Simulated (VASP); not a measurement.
# BaZrO3 (Pm-3m) in VASP: single point with r2SCAN+D3(BJ)

Aim: the single point of BaZrO3 with r2SCAN+D3(BJ).

All numbers are computed with VASP 6.6.1; they aren't measurements. Logs are shortened: lines on timing, memory, paths and dates and some standing lists are left out, and cuts for length are marked.

## 1. The cell of the first run

The structure is cubic, space group Pm-3m (No. 221). The conventional cell has a = 4.194 Å, b = 4.194 Å, c = 4.194 Å, α = 90.00°, β = 90.00°, γ = 90.00°. Ba (site symmetry m-3m) has 12 O at 2.97 Å and 8 Zr at 3.63 Å within 3.9 Å. Zr (site symmetry m-3m) has 6 O at 2.10 Å within 2.8 Å. Within 2.8 Å of O (site symmetry 4/mmm) lie 2 Zr at 2.10 Å.

## 2. Single point, r2SCAN+D3(BJ)

POSCAR

```
BaZrO3
1.0
    4.1939477977      0.0000000000      0.0000000000
    0.0000000000      4.1939477977      0.0000000000
    0.0000000000      0.0000000000      4.1939477977
Ba Zr O
1 1 3
Direct
    0.0000000000      0.0000000000      0.0000000000
    0.5000000000      0.5000000000      0.5000000000
    0.0000000000      0.5000000000      0.5000000000
    0.5000000000      0.0000000000      0.5000000000
    0.5000000000      0.5000000000      0.0000000000
```

INCAR.step1

```
SYSTEM = BaZrO3
ALGO = Normal ; EDIFF = 1E-5
ENCUT = 1480 ; GGA = PE
GGA_COMPAT = .FALSE. ; ISMEAR = 0
LASPH = .TRUE. ; LCHARG = .FALSE.
LREAL = .FALSE. ; LWAVE = .TRUE.
NBANDS = 28 ; NELM = 120
PREC = Accurate ; SIGMA = 0.3
```

INCAR.step2

```
SYSTEM = BaZrO3
ALGO = Normal ; EDIFF = 1E-6
ENCUT = 1480 ; GGA_COMPAT = .FALSE.
ISIF = 2 ; ISMEAR = 0
ISTART = 1 ; IVDW = 12
LASPH = .TRUE. ; LCHARG = .FALSE.
LMIXTAU = .TRUE. ; LREAL = .FALSE.
LWAVE = .FALSE. ; METAGGA = R2SCAN
NBANDS = 28 ; NELM = 120
PREC = Accurate ; SIGMA = 0.3
VDW_A1 = 0.49484001 ; VDW_A2 = 5.73083694
VDW_S6 = 1.0 ; VDW_S8 = 0.78981345
```

KPOINTS

```
k-points
0
G
  5 5 5
  0 0 0
```

Potentials or basis: VASP PAW PBE potentials, release 64 (Ba_sv, Zr_sv, O_h).

Run with:

```bash
cat potpaw_PBE.64/Ba_sv/POTCAR potpaw_PBE.64/Zr_sv/POTCAR potpaw_PBE.64/O_h/POTCAR > POTCAR
cp INCAR.step1 INCAR
mpirun -np 1 vasp_std > vasp.out
cp INCAR.step2 INCAR
mpirun -np 1 vasp_std > vasp.out
```

OUTCAR:

```text
SYSTEM = BaZrO3
   EDIFF = 1E-6
   ENCUT = 1480
   ISIF = 2
   ISMEAR = 0
   ISTART = 1
   IVDW = 12
   LASPH = .TRUE.
   LREAL = .FALSE.
   METAGGA = R2SCAN
   NELM = 120
   PREC = Accurate
 IVDW          = 12

 ion  position               nearest neighbor table
   1  0.000  0.000  0.000-   3 2.97   4 2.97   5 2.97   3 2.97   4 2.97   3 2.97   5 2.97   3 2.97
                             4 2.97   5 2.97   4 2.97   5 2.97   2 3.63   2 3.63   2 3.63   2 3.63
   2  0.500  0.500  0.500-   3 2.10   4 2.10   5 2.10   5 2.10   4 2.10   3 2.10   1 3.63   1 3.63
                             1 3.63   1 3.63   1 3.63   1 3.63   1 3.63   1 3.63
   3  0.000  0.500  0.500-   2 2.10   2 2.10   1 2.97   1 2.97   1 2.97   1 2.97
   4  0.500  0.000  0.500-   2 2.10   2 2.10   1 2.97   1 2.97   1 2.97   1 2.97
   5  0.500  0.500  0.000-   2 2.10   2 2.10   1 2.97   1 2.97   1 2.97   1 2.97

  LATTYP: Found a simple cubic cell.
 ALAT       =     4.1939477977

  Lattice vectors:

 A1 = (   4.1939477977,   0.0000000000,   0.0000000000)
 A2 = (   0.0000000000,   4.1939477977,   0.0000000000)
 A3 = (   0.0000000000,   0.0000000000,   4.1939477977)

Analysis of symmetry for initial positions (statically):
=====================================================================
 Subroutine PRICEL returns:
 Original cell was already a primitive cell.

 Routine SETGRP: Setting up the symmetry group for a
 simple cubic supercell.

 Subroutine GETGRP returns: Found 48 space group operations
 (whereof 48 operations were pure point group operations)
 out of a pool of 48 trial point group operations.

The static configuration has the point symmetry O_h .

Analysis of symmetry for dynamics (positions and initial velocities):
=====================================================================
 Subroutine PRICEL returns:
 Original cell was already a primitive cell.

 Routine SETGRP: Setting up the symmetry group for a
 simple cubic supercell.

 Subroutine GETGRP returns: Found 48 space group operations
 (whereof 48 operations were pure point group operations)
 out of a pool of 48 trial point group operations.

The dynamic configuration has the point symmetry O_h .

 Subroutine INISYM returns: Found 48 space group operations
 (whereof 48 operations are pure point group operations),
 and found     1 'primitive' translations

----------------------------------------------------------------------------------------

                                     Primitive cell

  volume of cell :      73.7682

  direct lattice vectors                    reciprocal lattice vectors
     4.193947798  0.000000000  0.000000000     0.238438829  0.000000000  0.000000000
     0.000000000  4.193947798  0.000000000     0.000000000  0.238438829  0.000000000
     0.000000000  0.000000000  4.193947798     0.000000000  0.000000000  0.238438829

  length of vectors
     4.193947798  4.193947798  4.193947798     0.238438829  0.238438829  0.238438829

  position of ions in fractional coordinates (direct lattice)
     0.000000000  0.000000000  0.000000000
     0.500000000  0.500000000  0.500000000
     0.000000000  0.500000000  0.500000000
     0.500000000  0.000000000  0.500000000
     0.500000000  0.500000000  0.000000000

  ion indices of the primitive-cell ions
   primitive index   ion index
                 1           1
                 2           2
                 3           3
                 4           4
                 5           5

----------------------------------------------------------------------------------------

 KPOINTS: k-points

Automatic generation of k-mesh.
 Grid dimensions read from file:
 generate k-points for:    5    5    5

 Generating k-lattice:

  Cartesian coordinates                     Fractional coordinates (reciprocal lattice)
     0.047687766  0.000000000  0.000000000     0.200000000  0.000000000  0.000000000
     0.000000000  0.047687766  0.000000000     0.000000000  0.200000000  0.000000000
     0.000000000  0.000000000  0.047687766     0.000000000  0.000000000  0.200000000

  Length of vectors
     0.047687766  0.047687766  0.047687766

  Shift w.r.t. Gamma in fractional coordinates (k-lattice)
     0.000000000  0.000000000  0.000000000

 Subroutine IBZKPT returns following result:
 ===========================================

 Found     10 irreducible k-points:

 Following reciprocal coordinates:
            Coordinates               Weight
  0.000000  0.000000  0.000000      1.000000
  0.200000  0.000000  0.000000      6.000000
  0.400000  0.000000  0.000000      6.000000
  0.200000  0.200000  0.000000     12.000000
  0.400000  0.200000  0.000000     24.000000
  0.400000  0.400000  0.000000     12.000000
  0.200000  0.200000  0.200000      8.000000
  0.400000  0.200000  0.200000     24.000000
  0.400000  0.400000  0.200000     24.000000
  0.400000  0.400000  0.400000      8.000000
   k-points           NKPTS =     10   k-points in BZ     NKDIM =     10   number of bands    NBANDS=     28
   number of dos      NEDOS =    301   number of ions     NIONS =      5
   total plane-waves  NPLWV = 157464
   dimension x,y,z NGX =    54 NGY =   54 NGZ =   54
   dimension x,y,z NGXF=   108 NGYF=  108 NGZF=  108
   ions per type =               1   1   3
   NGX,Y,Z   is equivalent  to a cutoff of  21.41, 21.41, 21.41 a.u.
   NGXF,Y,Z  is equivalent  to a cutoff of  42.81, 42.81, 42.81 a.u.
 SYSTEM =  BaZrO3
   PREC   = accura    normal or accurate (medium, high low for compatibility)
   ISTART =      1    job   : 0-new  1-cont  2-samecut
   ICHARG =      0    charge: 1-file 2-atom 10-const
   ISPIN  =      1    spin polarized calculation?
   LNONCOLLINEAR =      F non collinear calculations
   LSORBIT =      F    spin-orbit coupling
   LASPH  =      T    aspherical Exc in radial PAW
   ENCUT  = 1480.0 eV 108.78 Ry   10.43 a.u.  13.16 13.16 13.16*2*pi/ulx,y,z
   NELM   =    120;   NELMIN=  2; NELMDL=  0     # of ELM steps
   EDIFF  = 0.1E-05   stopping-criterion for ELM
   LREAL  =      F    real-space projection
[... 7 lines left out ...]
   TEBEG  =    0.0;   TEEND  =   0.0 temperature during run
   PSTRESS=    0.0 pullay stress
   NELECT =      40.0000    total number of electrons
   NUPDOWN=      -1.0000    fix difference up-down
   EMIN   =  10.00;   EMAX   =-10.00  energy-range for DOS
   EFERMI =   0.00;   METHOD = LEGACY
   ISMEAR =     0;   SIGMA  =   0.30  broadening in eV -4-tet -1-fermi 0-gaus
   EFERMI_NEDOS =   21; number of points for ismear=-14 and -15
   IALGO  =     38    algorithm
   IMIX   =      4    mixing-type and parameters
     AMIX     =   0.40;   BMIX     =  1.00
     AMIX_MAG =   1.60;   BMIX_MAG =  1.00
  volume/ion in A,a.u.               =      14.75        99.56
  Fermi-wavevector in a.u.,A,eV,Ry     =   1.334971  2.522729 24.247587  1.782147
  Thomas-Fermi vector in A             =   2.463711
   LORBIT       =      0    0 simple, 1 ext, 2 COOP (PROOUT), +10 PAW based schemes
   METAGGA = R2SCAN    functional components
   LHFCALC =     F    Hartree Fock is set to
   AEXX    =    0.0000 exact exchange contribution
   IVDW    =    12    specifies the selected vdW correction
   LEPSILON=     F    determine dielectric tensor
   LRPA    =     F    only Hartree local field effects (RPA)
 non-spin polarized calculation
 Gauss-broadening in eV      SIGMA  =   0.30
  energy-cutoff  :     1480.00
  volume of cell :       73.77
 maximum number of plane-waves:      9627
 NGX is ok and might be reduce to    54
   NGX = 27   NGY = 27   NGZ = 27

 number of electron      39.9999997 magnetization

 Free energy of the ion-electron system (eV)
  ---------------------------------------------------
  ext. energy  EPLUGINS =         0.00000000
  ---------------------------------------------------
  free energy    TOTEN  =       -85.13448948 eV

  energy without entropy =      -85.13448948  energy(sigma->0) =      -85.13448948

 E-fermi :   5.0142     XC(G=0): -11.3839

 val. band max:        3.6698584698   @ k =   0.4000   0.4000   0.4000
 cond. band min:       7.4861075759   @ k =   0.0000   0.0000   0.0000
 fundamental gap:      3.8162491060
 Fermi energy:         5.0141721692

 k-point     1 :       0.0000    0.0000    0.0000
  band No.  band energies     occupation
      1     -44.7405      2.00000
      2     -22.2220      2.00000
      3     -22.1806      2.00000
      4     -22.1806      2.00000
      5     -22.1806      2.00000
      6     -13.5568      2.00000
[... 20 lines left out ...]
     27      11.7427      0.00000
     28      11.7427      0.00000

 k-point     2 :       0.2000    0.0000    0.0000
  band No.  band energies     occupation
      1     -44.7392      2.00000
      2     -22.3876      2.00000
      3     -22.1782      2.00000
      4     -22.1782      2.00000
      5     -22.0932      2.00000
      6     -13.5793      2.00000
[... 20 lines left out ...]
     27      11.7445      0.00000
     28      12.4795      0.00000

 k-point     3 :       0.4000    0.0000    0.0000
  band No.  band energies     occupation
      1     -44.7371      2.00000
      2     -22.5600      2.00000
      3     -22.1743      2.00000
      4     -22.1743      2.00000
      5     -22.0385      2.00000
      6     -13.6991      2.00000
[... 20 lines left out ...]
     27      11.8392      0.00000
     28      12.9634      0.00000

 k-point     4 :       0.2000    0.2000    0.0000
  band No.  band energies     occupation
      1     -44.7379      2.00000
      2     -22.3995      2.00000
      3     -22.2801      2.00000
      4     -22.1758      2.00000
      5     -22.0603      2.00000
      6     -13.5102      2.00000
[... 144 lines left out ...]
     27      12.2777      0.00000
     28      12.8950      0.00000

 k-point     9 :       0.4000    0.4000    0.2000
  band No.  band energies     occupation
      1     -44.7325      2.00000
      2     -22.4490      2.00000
      3     -22.4299      2.00000
      4     -22.2708      2.00000
      5     -22.0979      2.00000
      6     -13.0894      2.00000
[... 20 lines left out ...]
     27      12.3458      0.00000
     28      13.3299      0.00000

 k-point    10 :       0.4000    0.4000    0.4000
  band No.  band energies     occupation
      1     -44.7305      2.00000
      2     -22.4299      2.00000
      3     -22.4246      2.00000
      4     -22.4246      2.00000
      5     -22.0936      2.00000
      6     -12.5017      2.00000
[... 20 lines left out ...]
     27      13.1541      0.00000
     28      13.1541      0.00000

------------------------ aborting loop because EDIFF is reached ----------------------------------------

 Edisp (eV)   -0.58782

 E8    (eV) :    -0.2240

  FORCE on cell =-STRESS in cart. coord.  units (eV):
  Direction    XX          YY          ZZ          XY          YZ          ZX
  --------------------------------------------------------------------------------------
  -------------------------------------------------------------------------------------
  Total       0.42940     0.42940     0.42940     0.00000     0.00000     0.00000
  in kB       9.32618     9.32618     9.32618     0.00000     0.00000     0.00000
  external pressure =        9.33 kB  Pullay stress =        0.00 kB

 VOLUME and BASIS-vectors are now :
 -----------------------------------------------------------------------------
  energy-cutoff  :     1480.00
  volume of cell :       73.77
      direct lattice vectors                 reciprocal lattice vectors
     4.193947798  0.000000000  0.000000000     0.238438829  0.000000000  0.000000000
     0.000000000  4.193947798  0.000000000     0.000000000  0.238438829  0.000000000
     0.000000000  0.000000000  4.193947798     0.000000000  0.000000000  0.238438829

 POSITION                                       TOTAL-FORCE (eV/Angst)
 -----------------------------------------------------------------------------------
      0.00000      0.00000      0.00000         0.000000      0.000000      0.000000
      2.09697      2.09697      2.09697         0.000000      0.000000      0.000000
      0.00000      2.09697      2.09697         0.000000      0.000000      0.000000
      2.09697      0.00000      2.09697         0.000000      0.000000      0.000000
      2.09697      2.09697      0.00000         0.000000      0.000000      0.000000
 -----------------------------------------------------------------------------------
    total drift:                                0.000000      0.000000      0.000000

  FREE ENERGIE OF THE ION-ELECTRON SYSTEM (eV)
  ---------------------------------------------------
  free  energy   TOTEN  =       -85.7223132145 eV

  energy  without entropy=      -85.7223132144  energy(sigma->0) =      -85.72231321
```

It took 12 min on 1 thread of AMD EPYC, shared host; peak memory 0.48 GiB.

Results:

```yaml
Free_energy: -85.7223 eV
Pressure: 0.9 GPa
Band_gap_on_the_k_mesh: 3.82 eV (least direct gap 3.95 eV)
Dispersion_energy_per_atom: -0.118 eV
```

Levels at points of the mesh, in eV from the valence-band top:
```
           k point  band 16  band 17  band 18  band 19  band 20  band 21  band 22  band 23  band 24  band 25
(0.00, 0.00, 0.00)    -0.90    -0.90    -0.13    -0.13    -0.13     3.82     3.82     3.82     5.28     5.28
```

Caveat: so wide a smearing shifts energies and pressures; the PAW data sets were made with another functional, which shifts forces and pressure a little; spin-orbit coupling is left out, which moves the levels of the heavy elements; an odd mesh through Γ misses points on the zone boundary, where band edges can lie.
